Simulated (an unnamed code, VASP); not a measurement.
Two plane-wave programs on GaSb

```
Ga Sb
1.0
     0.00000    3.06650    3.06650
     3.06650    0.00000    3.06650
     3.06650    3.06650    0.00000
Ga Sb
1 1
Direct
  0.00000 0.00000 0.00000
  0.75000 0.75000 0.75000
```

Alike in both runs: functional r2SCAN; k mesh 14 × 14 × 14; occupations fermi-dirac, width 0.1 eV; no spin polarisation.

The unnamed code relaxed the structure, and its values are those at the end. VASP's run is a single point on that final structure, the one shown.

|  | VASP | unnamed code |
| --- | --- | --- |
| version | VASP 6.6.1 | unnamed code |
| potentials or method | VASP PAW PBE potentials, release 64 (Ga_d, Sb) | PAW with the unnamed code's default frozen-core files, scalar-relativistic |
| plane-wave cutoff (eV) | 520 | 500 |
| valence electrons in the cell | 18 | 28 |

```csv
,VASP,unnamed code,unnamed code less VASP
pressure (GPa),0.1,0.0,-0.09
```

VASP's potentials were made for PBE, not for r2SCAN. VASP's potentials hold 18 valence electrons a cell and the unnamed code's 28, so a difference there can come from the potentials and not from the codes.

Neither program's run includes spin-orbit coupling.

Time and hardware:

- unnamed code: 78 s of wall time on 1 thread of an Intel Xeon Platinum 8488C (Sapphire Rapids), started by `dft run input.yaml --threads 1 --pin off --max-ram 3072MiB --backend cpu --events-out ev --progress --plain --runs-dir out`.

Each run was timed once on a host shared with other jobs, which can slow it. The unnamed code's time covers its whole relaxation, of 4 steps. The unnamed code was a development build. These times show the scale of the cost.
